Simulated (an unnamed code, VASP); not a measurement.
Be2C: VASP beside the unnamed code

```xyz
3
Lattice="0.0000 2.1370 2.1370 2.1370 0.0000 2.1370 2.1370 2.1370 0.0000" Properties=species:S:1:pos:R:3 pbc="T T T"
Be    1.0685    1.0685    1.0685
Be    3.2055    3.2055    3.2055
C     0.0000    0.0000    0.0000
```

Alike in both runs: task single point; functional PBE; dispersion D3(BJ); k mesh 10 × 10 × 10; occupations gaussian, width 0.05 eV; no spin polarisation.

|  | VASP | unnamed code |
| --- | --- | --- |
| version | VASP 6.6.1 | unnamed code |
| potentials or method | VASP PAW PBE potentials, release 64 (Be, C) | scalar-relativistic, plane waves, PAW |
| plane-wave cutoff (eV) | 600 | 420 |
| valence electrons in the cell | 8 | 8 |

|  | VASP | unnamed code | unnamed code less VASP |
| --- | --- | --- | --- |
| gap on the k mesh at the Fermi level (eV) | 1.17 | 1.19 | +0.013 |
| least direct gap on the mesh (eV) | 4.20 | 4.21 | +0.008 |
| pressure (GPa) | 0.3 | 0.1 | -0.28 |

How long it took:

|  | VASP | unnamed code |
| --- | --- | --- |
| wall time | not given | 0.4 s |
| run on | 1 core | 4 threads |
| processor | Intel Xeon 8259CL | Arm Neoverse V1 |
| launch command | `mpirun -np 1 vasp_std > vasp.out` | `dft run input.yaml --threads 4 --pin off --max-ram 8192MiB --backend cpu --events-out ev --progress --plain --runs-dir out` |

Each time is that of a single run on a shared host, so it is rough. A run may also have computed things that aren't shown. The unnamed code was a development build. These times show the scale of the cost.
